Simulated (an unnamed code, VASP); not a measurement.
# Two plane-wave programs on Zr2B3

File INCAR:

```
PREC     = Accurate       # precision mode
ENCUT    = 600            # plane-wave cutoff, eV
EDIFF    = 1E-6           # SCF threshold, eV
ISMEAR   = 0              # smearing method
SIGMA    = 0.1            # smearing width, eV
LREAL    = False          # projectors in reciprocal space
LASPH    = True           # aspherical terms in the spheres
NELM     = 60             # most SCF steps
ALGO     = Normal         # electronic algorithm
ISIF     = 3              # what is computed and relaxed
LWAVE    = False          # write WAVECAR
LCHARG   = False          # write CHGCAR
GGA      = PE             # functional
IBRION   = 2              # ionic algorithm
NSW      = 90             # ionic steps
EDIFFG   = -0.04          # ionic threshold
```

The input KPOINTS:

```
regular mesh
0
Gamma
  6 6 4
```

The input POSCAR:

```
Zr2B3
1.0
    3.6964238100      0.0000000000      0.0000000000
   -1.8482119100      3.2011969200      0.0000000000
    0.0000000000      0.0000000000      5.1107686900
Zr B
2 3
Direct
    0.3333333300      0.6666666700      0.5000000000
    0.6666666700      0.3333333300      0.5000000000
    0.0000000000      0.0000000000      0.7404500100
    0.0000000000      0.0000000000      0.2595499900
    0.0000000000      0.0000000000      0.0000000000
```

Input for the unnamed code:

```yaml
crystal:
  lattice:
    - [3.69642381, 0.0, 0.0]
    - [-1.84821191, 3.20119692, 0.0]
    - [0.0, 0.0, 5.11076869]
  atoms:
    - { symbol: Zr, position: [0.33333333, 0.66666667, 0.5] }
    - { symbol: Zr, position: [0.66666667, 0.33333333, 0.5] }
    - { symbol: B, position: [0.0, 0.0, 0.74045001] }
    - { symbol: B, position: [0.0, 0.0, 0.25954999] }
    - { symbol: B, position: [0.0, 0.0, 0.0] }
basis:
  ecutwfc: 420
kpoints:
  mp_grid: { grid: [6, 6, 4] }
hamiltonian:
  xc: pbe
scf:
  occupations: { method: gaussian, width: 0.1 }
  lower_state_search: "off"
output:
  forces: true
  stress: true
  eigenvalues: true
relax:
  adjacent_minimum: "off"
  f_tol: 0.04
  max_steps: 70
  cell: { stress_tol: 0.4 }
```

Alike in both runs: task relaxation of cell and atoms; functional PBE; k mesh 6 × 6 × 4; occupations gaussian, width 0.1 eV; no spin polarisation.

```csv
,VASP,unnamed code
version,VASP 6.6.1,unnamed code
potentials or method,"VASP PAW PBE potentials, release 64 (Zr_sv, B), cutoff 600 eV","scalar-relativistic, plane waves, PAW"
valence electrons in the cell,33,33
```

|  | VASP | unnamed code | unnamed code less VASP |
| --- | --- | --- | --- |
| gap on the k mesh at the Fermi level, each at its own relaxed structure (eV) | none | none | - |
| relaxed volume (Å³/atom) | 16.55 | 16.53 | -0.020 |
| relaxed length of the cell vector where the two differ most in proportion (Å) | 4.507 | 4.502 | -0.0048 |

A gap of «none» marks a metal or a gap that the smearing closes.

Noted on VASP's run: the volume moved by over 15 %.

Run times:

|  | unnamed code | VASP |
| --- | --- | --- |
| wall time | 32 s | not given |
| run on | 1 thread | 1 core |
| processor | Intel Xeon at 2.7 GHz | Intel Xeon 8259CL |
| launch command | `dft run input.yaml --threads 1 --pin off --max-ram 2560MiB --backend cpu --events-out ev --progress --plain --runs-dir out` | `mpirun -np 1 vasp_std > vasp.out` |

Each time is that of a single run on a host shared with other jobs, which can slow it. The unnamed code's time covers its whole relaxation, of 10 steps. The unnamed code was a development build.
